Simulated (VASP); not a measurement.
# HfBrF3 (Pm-3m) in VASP: notebook

Runs on HfBrF3. Level: PBE. Tasks: single point.

All numbers are computed with VASP 6.6.1; they aren't measurements. Logs are shortened: lines on timing, memory, paths and dates and some standing lists are left out, and cuts for length are marked.

## (1) The cell of the first run

The structure is cubic, space group Pm-3m (No. 221). Conventional cell: a = 4.221 Å, b = 4.221 Å, c = 4.221 Å, α = 90.00°, β = 90.00°, γ = 90.00°. Within 2.8 Å of Hf (site symmetry m-3m) lie 6 F at 2.11 Å. Within 3.9 Å of Br (site symmetry m-3m) lie 12 F at 2.98 Å and 8 Hf at 3.66 Å. Within 2.8 Å of F (site symmetry 4/mmm) lie 2 Hf at 2.11 Å.

The cell was generated, and may not be a known phase.

## (2) Single point, PBE

The input, INCAR:

```
SYSTEM = HfBrF3
PREC = Accurate ; ENCUT = 600
EDIFF = 1E-6 ; ISMEAR = 0
SIGMA = 0.02 ; LREAL = .FALSE.
LASPH = .TRUE. ; NELM = 120
ALGO = Normal ; ISIF = 2
LWAVE = .FALSE. ; LCHARG = .FALSE.
GGA = PE ; NBANDS = 27
GGA_COMPAT = .FALSE.
```

The input, KPOINTS:

```
Automatic mesh
0
G
  6 6 6
  0 0 0
```

The input, POSCAR:

```
HfBrF3
1.0
    4.2209301547      0.0000000000      0.0000000000
    0.0000000000      4.2209301547      0.0000000000
    0.0000000000      0.0000000000      4.2209301547
Hf Br F
1 1 3
Direct
    0.0000000000      0.0000000000      0.0000000000
    0.5000000000      0.5000000000      0.5000000000
    0.0000000000      0.0000000000      0.5000000000
    0.0000000000      0.5000000000      0.0000000000
    0.5000000000      0.0000000000      0.0000000000
```

Potentials or basis: VASP PAW PBE potentials, release 64 (Hf_pv, Br, F).

The run is started by

```sh
cat potpaw_PBE.64/Hf_pv/POTCAR potpaw_PBE.64/Br/POTCAR potpaw_PBE.64/F/POTCAR > POTCAR
mpirun -np 1 vasp_std > vasp.out
```

OUTCAR:

```text
SYSTEM = HfBrF3
   PREC = Accurate
   ENCUT = 600
   EDIFF = 1E-6
   ISMEAR = 0
   LREAL = .FALSE.
   LASPH = .TRUE.
   NELM = 120
   ISIF = 2
   GGA = PE

 ion  position               nearest neighbor table
   1  0.000  0.000  0.000-   3 2.11   4 2.11   5 2.11   3 2.11   4 2.11   5 2.11
   2  0.500  0.500  0.500-
   3  0.000  0.000  0.500-   1 2.11   1 2.11
   4  0.000  0.500  0.000-   1 2.11   1 2.11
   5  0.500  0.000  0.000-   1 2.11   1 2.11

  LATTYP: Found a simple cubic cell.
 ALAT       =     4.2209301547

  Lattice vectors:

 A1 = (   4.2209301547,   0.0000000000,   0.0000000000)
 A2 = (   0.0000000000,   4.2209301547,   0.0000000000)
 A3 = (   0.0000000000,   0.0000000000,   4.2209301547)

Analysis of symmetry for initial positions (statically):
=====================================================================
 Subroutine PRICEL returns:
 Original cell was already a primitive cell.

 Routine SETGRP: Setting up the symmetry group for a
 simple cubic supercell.

 Subroutine GETGRP returns: Found 48 space group operations
 (whereof 48 operations were pure point group operations)
 out of a pool of 48 trial point group operations.

The static configuration has the point symmetry O_h .

Analysis of symmetry for dynamics (positions and initial velocities):
=====================================================================
 Subroutine PRICEL returns:
 Original cell was already a primitive cell.

 Routine SETGRP: Setting up the symmetry group for a
 simple cubic supercell.

 Subroutine GETGRP returns: Found 48 space group operations
 (whereof 48 operations were pure point group operations)
 out of a pool of 48 trial point group operations.

The dynamic configuration has the point symmetry O_h .

 Subroutine INISYM returns: Found 48 space group operations
 (whereof 48 operations are pure point group operations),
 and found     1 'primitive' translations

----------------------------------------------------------------------------------------

                                     Primitive cell

  volume of cell :      75.2012

  direct lattice vectors                    reciprocal lattice vectors
     4.220930155  0.000000000  0.000000000     0.236914605  0.000000000  0.000000000
     0.000000000  4.220930155  0.000000000     0.000000000  0.236914605  0.000000000
     0.000000000  0.000000000  4.220930155     0.000000000  0.000000000  0.236914605

  length of vectors
     4.220930155  4.220930155  4.220930155     0.236914605  0.236914605  0.236914605

  position of ions in fractional coordinates (direct lattice)
     0.000000000  0.000000000  0.000000000
     0.500000000  0.500000000  0.500000000
     0.000000000  0.000000000  0.500000000
     0.000000000  0.500000000  0.000000000
     0.500000000  0.000000000  0.000000000

  ion indices of the primitive-cell ions
   primitive index   ion index
                 1           1
                 2           2
                 3           3
                 4           4
                 5           5

----------------------------------------------------------------------------------------

 KPOINTS: Automatic mesh

Automatic generation of k-mesh.
 Grid dimensions read from file:
 generate k-points for:    6    6    6

 Generating k-lattice:

  Cartesian coordinates                     Fractional coordinates (reciprocal lattice)
     0.039485767  0.000000000  0.000000000     0.166666667  0.000000000  0.000000000
     0.000000000  0.039485767  0.000000000     0.000000000  0.166666667  0.000000000
     0.000000000  0.000000000  0.039485767     0.000000000  0.000000000  0.166666667

  Length of vectors
     0.039485767  0.039485767  0.039485767

  Shift w.r.t. Gamma in fractional coordinates (k-lattice)
     0.000000000  0.000000000  0.000000000

 Subroutine IBZKPT returns following result:
 ===========================================

 Found     20 irreducible k-points:

 Following reciprocal coordinates:
            Coordinates               Weight
  0.000000  0.000000  0.000000      1.000000
  0.166667  0.000000  0.000000      6.000000
  0.333333  0.000000  0.000000      6.000000
  0.500000  0.000000  0.000000      3.000000
  0.166667  0.166667  0.000000     12.000000
  0.333333  0.166667  0.000000     24.000000
[... 12 lines left out ...]
  0.500000  0.500000  0.333333      6.000000
  0.500000  0.500000  0.500000      1.000000
   k-points           NKPTS =     20   k-points in BZ     NKDIM =     20   number of bands    NBANDS=     27
   number of dos      NEDOS =    301   number of ions     NIONS =      5
   total plane-waves  NPLWV =  46656
   dimension x,y,z NGX =    36 NGY =   36 NGZ =   36
   dimension x,y,z NGXF=    72 NGYF=   72 NGZF=   72
   ions per type =               1   1   3
   NGX,Y,Z   is equivalent  to a cutoff of  14.18, 14.18, 14.18 a.u.
   NGXF,Y,Z  is equivalent  to a cutoff of  28.36, 28.36, 28.36 a.u.
 SYSTEM =  HfBrF3
   PREC   = accura    normal or accurate (medium, high low for compatibility)
   ISTART =      0    job   : 0-new  1-cont  2-samecut
   ICHARG =      2    charge: 1-file 2-atom 10-const
   ISPIN  =      1    spin polarized calculation?
   LNONCOLLINEAR =      F non collinear calculations
   LSORBIT =      F    spin-orbit coupling
   LASPH  =      T    aspherical Exc in radial PAW
   ENCUT  =  600.0 eV  44.10 Ry    6.64 a.u.   8.43  8.43  8.43*2*pi/ulx,y,z
   NELM   =    120;   NELMIN=  2; NELMDL= -5     # of ELM steps
   EDIFF  = 0.1E-05   stopping-criterion for ELM
   LREAL  =      F    real-space projection
   EDIFFG = 0.1E-04   stopping-criterion for IOM
   NSW    =      0    number of steps for IOM
   IBRION =     -1    ionic relax: 0-MD 1-quasi-New 2-CG
   NFREE  =      0    steps in history (QN), initial steepest desc. (CG)
   ISIF   =      2    stress and relaxation
   ISYM   =      2    0-nonsym 1-usesym 2-fastsym
   POTIM  = 0.5000    time-step for ionic-motion
   TEBEG  =    0.0;   TEEND  =   0.0 temperature during run
   PSTRESS=    0.0 pullay stress
   NELECT =      38.0000    total number of electrons
   NUPDOWN=      -1.0000    fix difference up-down
   EMIN   =  10.00;   EMAX   =-10.00  energy-range for DOS
   EFERMI =   0.00;   METHOD = LEGACY
   ISMEAR =     0;   SIGMA  =   0.02  broadening in eV -4-tet -1-fermi 0-gaus
   EFERMI_NEDOS =   21; number of points for ismear=-14 and -15
   IALGO  =     38    algorithm
   IMIX   =      4    mixing-type and parameters
     AMIX     =   0.40;   BMIX     =  1.00
     AMIX_MAG =   1.60;   BMIX_MAG =  1.00
  volume/ion in A,a.u.               =      15.04       101.50
  Fermi-wavevector in a.u.,A,eV,Ry     =   1.303951  2.464110 23.133818  1.700288
  Thomas-Fermi vector in A             =   2.434919
   LORBIT       =      0    0 simple, 1 ext, 2 COOP (PROOUT), +10 PAW based schemes
   GGA     = PE    functional components
   LHFCALC =     F    Hartree Fock is set to
   AEXX    =    0.0000 exact exchange contribution
   IVDW    =     0    specifies the selected vdW correction
   LEPSILON=     F    determine dielectric tensor
   LRPA    =     F    only Hartree local field effects (RPA)
 non-spin polarized calculation
 Gauss-broadening in eV      SIGMA  =   0.02
  energy-cutoff  :      600.00
  volume of cell :       75.20
 maximum number of plane-waves:      2528
 NGX is ok and might be reduce to    36
   NGX = 17   NGY = 17   NGZ = 17

 number of electron      38.0000048 magnetization

 Free energy of the ion-electron system (eV)
  ---------------------------------------------------
  ext. energy  EPLUGINS =         0.00000000
  ---------------------------------------------------
  free energy    TOTEN  =       -30.76641804 eV

  energy without entropy =      -30.76641804  energy(sigma->0) =      -30.76641804

 E-fermi :   3.0607     XC(G=0): -10.1454

 val. band max:        2.9183360033   @ k =   0.0000   0.0000   0.0000
 cond. band min:       3.5460554325   @ k =   0.0000   0.0000   0.0000
 fundamental gap:      0.6277194292
 Fermi energy:         3.0606538779

 k-point     1 :       0.0000    0.0000    0.0000
  band No.  band energies     occupation
      1     -30.8795      2.00000
      2     -30.8795      2.00000
      3     -30.8795      2.00000
      4     -22.3065      2.00000
      5     -22.0698      2.00000
      6     -22.0698      2.00000
[... 19 lines left out ...]
     26      11.2246      0.00000
     27      11.2246      0.00000

 k-point     2 :       0.1667    0.0000    0.0000
  band No.  band energies     occupation
      1     -30.9202      2.00000
      2     -30.8789      2.00000
      3     -30.8789      2.00000
      4     -22.2621      2.00000
      5     -22.0690      2.00000
      6     -21.9659      2.00000
[... 19 lines left out ...]
     26      11.3902      0.00000
     27      11.7352      0.00000

 k-point     3 :       0.3333    0.0000    0.0000
  band No.  band energies     occupation
      1     -30.9993      2.00000
      2     -30.8778      2.00000
      3     -30.8778      2.00000
      4     -22.2276      2.00000
      5     -22.0673      2.00000
      6     -21.6965      2.00000
[... 19 lines left out ...]
     26      11.7527      0.00000
     27      11.9399      0.00000

 k-point     4 :       0.5000    0.0000    0.0000
  band No.  band energies     occupation
      1     -31.0378      2.00000
      2     -30.8773      2.00000
      3     -30.8773      2.00000
      4     -22.2193      2.00000
      5     -22.0664      2.00000
      6     -21.5487      2.00000
[... 19 lines left out ...]
     26      10.8987      0.00000
     27      11.9533      0.00000
[... 396 lines left out ...]
      4     -21.7140      2.00000
      5     -21.6736      2.00000
      6     -21.5409      2.00000
[... 19 lines left out ...]
     26      11.1636      0.00000
     27      11.4202      0.00000

 k-point    19 :       0.5000    0.5000    0.3333
  band No.  band energies     occupation
      1     -31.0335      2.00000
      2     -31.0335      2.00000
      3     -30.9945      2.00000
      4     -21.6928      2.00000
      5     -21.5398      2.00000
      6     -21.5398      2.00000
[... 19 lines left out ...]
     26      11.0741      0.00000
     27      11.0741      0.00000

 k-point    20 :       0.5000    0.5000    0.5000
  band No.  band energies     occupation
      1     -31.0329      2.00000
      2     -31.0329      2.00000
      3     -31.0329      2.00000
      4     -21.5387      2.00000
      5     -21.5387      2.00000
      6     -21.5387      2.00000
[... 19 lines left out ...]
     26      10.3946      0.00000
     27      10.3946      0.00000

------------------------ aborting loop because EDIFF is reached ----------------------------------------

  FORCE on cell =-STRESS in cart. coord.  units (eV):
  Direction    XX          YY          ZZ          XY          YZ          ZX
  --------------------------------------------------------------------------------------
  -------------------------------------------------------------------------------------
  Total       -0.8814224     -0.8814224     -0.8814224     -0.0000000     -0.0000000     -0.0000000
  in kB      -18.7789015    -18.7789015    -18.7789015     -0.0000000     -0.0000000     -0.0000000
  external PRESSURE =     -18.7789015 kB  Pullay stress =       0.0000000 kB

 VOLUME and BASIS-vectors are now :
 -----------------------------------------------------------------------------
  energy-cutoff  :      600.00
  volume of cell :       75.20
      direct lattice vectors                 reciprocal lattice vectors
     4.220930155  0.000000000  0.000000000     0.236914605  0.000000000  0.000000000
     0.000000000  4.220930155  0.000000000     0.000000000  0.236914605  0.000000000
     0.000000000  0.000000000  4.220930155     0.000000000  0.000000000  0.236914605

 POSITION                                       TOTAL-FORCE (eV/Angst)
 -----------------------------------------------------------------------------------
      0.00000      0.00000      0.00000         0.000000      0.000000      0.000000
      2.11047      2.11047      2.11047         0.000000      0.000000      0.000000
      0.00000      0.00000      2.11047         0.000000      0.000000      0.000000
      0.00000      2.11047      0.00000         0.000000      0.000000      0.000000
      2.11047      0.00000      0.00000         0.000000      0.000000      0.000000
 -----------------------------------------------------------------------------------
    total drift:                                0.000000      0.000000     -0.000000

  FREE ENERGIE OF THE ION-ELECTRON SYSTEM (eV)
  ---------------------------------------------------
  free  energy   TOTEN  =       -30.7664180388 eV

  energy  without entropy=      -30.7664180388  energy(sigma->0) =      -30.76641804
```

Run time: 64 s. Hardware: 1 thread of Intel Xeon (Emerald Rapids), shared host; peak memory 0.23 GiB.

What came out:

```
Free energy            : -30.7664 eV
Pressure               : -1.9 GPa
Band gap on the k mesh : 0.63 eV
```

Levels at points of the mesh, in eV from the valence-band top:
```tsv
k point	band 15	band 16	band 17	band 18	band 19	band 20	band 21	band 22	band 23	band 24
(0.00, 0.00, 0.00)	-5.66	-5.66	0.00	0.00	0.00	0.63	0.63	0.63	3.00	3.00
(0.50, 0.00, 0.00)	-5.74	-5.74	-1.59	-0.34	-0.34	0.71	2.09	2.09	3.09	4.50
(0.50, 0.50, 0.00)	-6.17	-5.18	-0.79	-0.79	-0.52	1.82	1.82	2.76	3.42	6.88
(0.50, 0.50, 0.50)	-5.18	-5.18	-0.26	-0.26	-0.26	2.89	2.89	2.89	6.90	6.90
```

Caveat: semilocal functionals underestimate gaps, and a narrow one can read as zero; spin-orbit coupling is left out, which moves the levels of the heavy elements.

(Continued in part 2 of 2.)
